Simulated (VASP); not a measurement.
**Nb: single point with PBEsol-based screened hybrid with 25 % exact exchange**

Crystal: Nb.

```
Nb
1.0
    -1.74068    1.68402    1.62031
     1.68691   -1.80329    1.66252
     1.54476    1.62193   -1.71121
Nb
1
Direct
  0.00000 0.00000 0.00000
```

```yaml
Program: VASP 6.6.1
Task: single point
Functional: PBEsol-based screened hybrid with 25 % exact exchange
Potentials_or_basis: VASP PAW PBE potentials, release 64 (Nb_sv)
Cutoff: 520 eV
k_mesh: 6 × 6 × 7
Occupations: fermi-dirac, width 0.05 eV
Spin: no spin polarisation
Dipole_correction: no
Grid_for_exact_exchange_PRECFOCK: Normal
Share_of_exact_exchange: 0.25
Further_INCAR_settings: ALGO = Normal; EDIFF = 1e-06; NBANDS = 12
Screening_parameter: 0.207 1/Å
```

The pressure is -0.4 GPa. The band gap on the k mesh is zero (an odd number of electrons rules out a gap without spin polarisation).

Stress tensor (GPa, compression positive):
```
-0.48  0.03  0.02
 0.03 -0.37 -0.08
 0.02 -0.08 -0.29
```

Levels at points of the mesh, in eV from the Fermi level:
| k point | band 5 | band 6 | band 7 | band 8 | band 9 | band 10 |
| --- | --- | --- | --- | --- | --- | --- |
| (0.00, 0.00, 0.00) | -7.00 | -1.00 | 0.35 | 1.66 | 4.38 | 4.82 |
| (0.50, 0.00, 0.00) | -4.51 | -1.74 | 3.03 | 3.72 | 4.26 | 7.62 |
| (0.00, 0.50, 0.00) | -4.49 | -2.15 | 2.97 | 4.12 | 4.71 | 7.41 |
| (0.50, 0.50, 0.00) | -4.50 | -2.65 | 1.32 | 5.11 | 5.79 | 7.01 |

It took 56 min on 4 MPI ranks on Oxide Virtual Turin-like Processor (shared host), peak memory 0.23 GiB a rank.

Caveat: the k points lie up to 0.42 Å⁻¹ apart, too coarse for converged energies and pressures of a metal; the PAW data sets were made with another functional, which shifts forces and pressure a little.
